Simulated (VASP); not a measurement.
Runs of VASP 6.6.1 on In2O3. The structure is that of space group R-3c (No. 167), or close to it. The cells are those of the table. 

```csv
cell,smearing,gap on the mesh (eV),pressure (GPa),largest force (eV/Å)
"a = 6.086 Å, angles 56.8°, 10 atoms",gaussian 0.05 eV,0.18,-17.6,0.24
"a = 6.019 Å, angles 57.5°, 10 atoms",tetrahedron,0.25,-16.4,0.16
"a = 5.692 Å, angles 59.0°, 10 atoms",gaussian 0.05 eV,1.01,(c),0.43
"a = 5.729 Å, angles 57.5°, 10 atoms",gaussian 0.05 eV,1.20,(a),0.19
"a = 5.904 Å, angles 54.7°, 10 atoms",gaussian 0.05 eV,(b),1.5,0.38
```

Alike in all rows: task single point; level PBEsol; potentials or basis VASP PAW PBE potentials, release 64 (In_d, O); no spin polarisation; k mesh 6 × 6 × 6; cutoff (eV) 600.

Task: Fill in the values left out.

Result: (a) 3.2; (b) 1.08; (c) -0.2.

Caveats: the PAW data sets were made with another functional, which shifts forces and pressure a little; spin-orbit coupling is left out, which moves the levels of the heavy elements; the cell stands under tension (at least some runs); semilocal functionals underestimate gaps, and a narrow one can read as zero (at least some runs); the stress differs along the axes, from -3 to 5 GPa (at least some runs); the cell stands under pressure (at least some runs); the stress differs along the axes, from -4 to 4 GPa (at least some runs).

A k mesh can miss the band edges, and the runs leave out spin-orbit coupling on In.

Timing: 5 timed runs behind this (PBEsol single point; inputs of 10 atoms) needed 8.8 to 13 min of wall time each (median 9.6 min), on one MPI rank of virtual AMD Turin. Launch command: `mpirun -np 1 vasp_std > vasp.out`. The hosts were shared, so the times are rough.
